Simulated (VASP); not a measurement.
Wanted: the native input for a VASP 6.6.1 run.

```yaml
Task: single point
Functional: PBE
Dispersion: D3(BJ)
Potentials_or_basis: VASP PAW PBE potentials, release 64 (Mo_sv, S, Te)
Cutoff: 400 eV
k_mesh: 9 × 9 × 1
Occupations: gaussian, width 0.02 eV
Spin: no spin polarisation
Hubbard_terms: Mo d U = 2.0 eV
Dipole_correction: yes
Further_INCAR_settings: ALGO = Normal; EDIFF = 1e-06; NBANDS = 20; NELMDL = -8
```

The structure of TeMoS lies in POSCAR:

```
TeMoS
1.0
    3.3271966198      0.0000000000      0.0000000000
   -1.6635983099      2.8814367961      0.0000000000
    0.0000000000      0.0000000000     32.0000000000
Mo S Te
1 1 1
Direct
    0.0000000000      0.0000000000      0.5044990062
    0.3333333333      0.6666666667      0.5507131722
    0.3333333333      0.6666666667      0.4447878217
```

These files were run (other wordings do the same):

INCAR

```
SYSTEM = TeMoS
PREC     = Accurate       ! precision mode
ENCUT    = 400            ! plane-wave cutoff, eV
EDIFF    = 1E-6           ! SCF threshold, eV
ISMEAR   = 0              ! smearing method
SIGMA    = 0.02           ! smearing width, eV
LREAL    = .False.        ! projectors in reciprocal space
LASPH    = .True.         ! aspherical terms in the spheres
NELM     = 200            ! most SCF steps
ALGO     = Normal         ! electronic algorithm
ISIF     = 2              ! what is computed and relaxed
LWAVE    = .False.        ! write WAVECAR
LCHARG   = .False.        ! write CHGCAR
LMAXMIX  = 4              ! l up to which the mixer works
LDAU     = .True.         ! DFT+U
LDAUTYPE = 2            
LDAUL    = 2 -1 -1        ! shell
LDAUU    = 2 0 0          ! U, eV
LDAUJ    = 0 0 0        
LDAUPRINT= 1            
LDIPOL   = .True.       
IDIPOL   = 3            
DIPOL    = 0.5 0.5 0.500
GGA      = PE             ! functional
IVDW     = 12             ! dispersion correction
NBANDS   = 20             ! bands
GGA_COMPAT= .False.      
NELMDL   = -8
```

KPOINTS

```
Automatic mesh
0
Gamma
  9 9 1
  0 0 0
```

Potentials or basis: VASP PAW PBE potentials, release 64 (Mo_sv, S, Te).

The run is started by

```console
$ cat potpaw_PBE.64/Mo_sv/POTCAR potpaw_PBE.64/S/POTCAR potpaw_PBE.64/Te/POTCAR > POTCAR
$ mpirun -np 1 vasp_std > vasp.out
```

Results of the run:

| Item | Value |
| --- | --- |
| Largest force | 0.119 eV/Å |
| Band gap on the k mesh | 1.20 eV (least direct gap 1.51 eV) |
| Dispersion energy per atom | -0.361 eV |

Caveat: spin-orbit coupling is left out, which moves the levels of the heavy elements.

It took 2.5 min on 1 thread of Intel(R) Xeon(R) Processor (Emerald Rapids) (shared host), peak memory 0.36 GiB.
